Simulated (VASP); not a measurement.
Write the native input for VASP 6.6.1 that does the following.

| Quantity | Value |
| --- | --- |
| Task | single point |
| Functional | PBEsol |
| Potentials or basis | VASP PAW PBE potentials, release 64 (In_d, O) |
| Cutoff | 520 eV |
| k mesh | 12 × 12 × 4 |
| Occupations | gaussian, width 0.05 eV |
| Spin | no spin polarisation |
| Dipole correction | no |
| Further INCAR settings | ALGO = Normal; EDIFF = 1e-07; NBANDS = 27 |

The structure of InO lies in POSCAR:

```
InO
1.0
    3.5378474419      0.0000000000      0.0000000000
   -1.7689237210      3.0638657594      0.0000000000
    0.0000000000      0.0000000000     17.2169684690
In O
2 2
Direct
    0.6666666700      0.3333333300      0.5818654145
    0.6666666700      0.3333333300      0.4181345855
    0.0000000000      0.0000000000      0.6504499840
    0.0000000000      0.0000000000      0.3495500160
```

This cell differs from its parent crystal: strained and its atoms moved.

The input as run:

INCAR

```
PREC = Accurate
ENCUT = 520
EDIFF = 1E-7
ISMEAR = 0
SIGMA = 0.05
LREAL = False
LASPH = True
NELM = 100
ALGO = Normal
ISIF = 2
LWAVE = False
LCHARG = False
GGA = PS
NBANDS = 27
```

KPOINTS

```
regular mesh
0
Gamma
  12 12 4
```

Potentials or basis: VASP PAW PBE potentials, release 64 (In_d, O).

Run with:

```console
$ cat potpaw_PBE.64/In_d/POTCAR potpaw_PBE.64/O/POTCAR > POTCAR
$ mpirun -np 1 vasp_std > vasp.out
```

Results of the run:

- Largest force: 3.176 eV/Å
- Band gap on the k mesh: 1.13 eV (least direct gap 1.20 eV)

Caveat: the cell differs from its parent crystal (strained and its atoms moved); there is no dipole correction, which matters where the two faces differ; the PAW data sets were made with another functional, which shifts forces and pressure a little; spin-orbit coupling is left out, which moves the levels of the heavy elements.

Run time: 3 min on 1 thread of Intel(R) Xeon(R) 6975P-C (Granite Rapids) (shared host), peak memory 0.44 GiB.
